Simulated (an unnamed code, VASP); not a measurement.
**La2InNi2: VASP beside the unnamed code**

```xyz
10
Lattice="7.4212 0.0000 0.0000 0.0000 7.4212 0.0000 0.0000 0.0000 3.7809" Properties=species:S:1:pos:R:3 pbc="T T T"
La    1.3000    5.0106    1.8904
La    6.1212    2.4106    1.8904
La    2.4106    1.3000    1.8904
La    5.0106    6.1212    1.8904
In    3.7106    3.7106    0.0000
In    0.0000    0.0000    0.0000
Ni    4.6100    0.8994    0.0000
Ni    2.8112    6.5218    0.0000
Ni    6.5218    4.6100    0.0000
Ni    0.8994    2.8112    0.0000
```

Alike in both runs: functional LDA; k mesh 6 × 6 × 10; occupations gaussian, width 0.1 eV; no spin polarisation.

The unnamed code relaxed the structure, and its values are those at the end. VASP's run is a single point on that final structure, the one shown.

|  | VASP | unnamed code |
| --- | --- | --- |
| version | VASP 6.6.1 | unnamed code |
| potentials or method | VASP PAW LDA potentials, release 64 (La, In_d, Ni) | scalar-relativistic, plane waves, PAW |
| plane-wave cutoff (eV) | 600 | 420 |
| valence electrons in the cell | 110 | 142 |

|  | VASP | unnamed code | unnamed code less VASP |
| --- | --- | --- | --- |
| gap on the k mesh at the Fermi level (eV) | none | none | - |
| pressure (GPa) | -0.2 | 0.0 | +0.21 |
| rms of the force components (eV/Å) | 0.003 | 0.000 | -0.0033 |

LDA's correlation is that of Perdew and Zunger in VASP and of Perdew and Wang (1992) in the unnamed code. A gap of «none» marks a metal or a gap that the smearing closes. VASP's potentials hold 110 valence electrons a cell and the unnamed code's 142, so a difference there can come from the potentials and not from the codes.

Spin-orbit coupling is off throughout.

Cost of the runs:

- unnamed code: 253 s of wall time on 4 threads of an Intel Xeon Platinum 8259CL (Skylake/Cascade Lake), started by `dft run input.yaml --threads 4 --pin off --max-ram 10240MiB --backend cpu --events-out ev --progress --plain --runs-dir out`.

Each time is that of a single run on a host shared with other jobs, which can slow it. The unnamed code's time covers its whole relaxation, of 7 steps. The unnamed code was a development build. These times show the scale of the cost.
